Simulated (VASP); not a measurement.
The system is Au.

```
CELL_PARAMETERS angstrom
0.00000 2.07827 2.07827
2.07827 0.00000 2.07827
2.07827 2.07827 0.00000
ATOMIC_POSITIONS crystal
Au 0.00000 0.00000 0.00000
```

Base run:

| Property | Result |
| --- | --- |
| Program | VASP 6.6.1 |
| Functional | PBEsol |
| Potentials or basis | VASP PAW PBE potentials, release 64 (Au) |
| Cutoff | 520 eV |
| k mesh | 14 × 14 × 14 |
| Occupations | fermi-dirac, width 0.03 eV |
| Spin | no spin polarisation |

Its results: band gap on the k mesh zero (an odd number of electrons rules out a gap without spin polarisation); pressure -8.4 GPa.

Q: The run is repeated on the same cell with these changes: functional from PBEsol to PBE; further incar settings from ALGO = Normal; EDIFF = 1e-08; NBANDS = 12 to ALGO = Normal; EDIFF = 1e-06; NBANDS = 12. What comes out?

A: Band gap on the k mesh zero (an odd number of electrons rules out a gap without spin polarisation); pressure -0.2 GPa.

Caveats: spin-orbit coupling is left out, which moves the levels of the heavy elements; the cell stands under tension (at least some runs); the PAW data sets were made with another functional, which shifts forces and pressure a little (at least some runs).

Time and hardware: of two timed runs behind this, the shorter took 12 s of wall time and the longer 13 s, on one MPI rank of Intel Xeon 8259CL. For example: PBE single point, 12 s. Launch command: `mpirun -np 1 vasp_std > vasp.out`. The hosts were shared with other jobs.
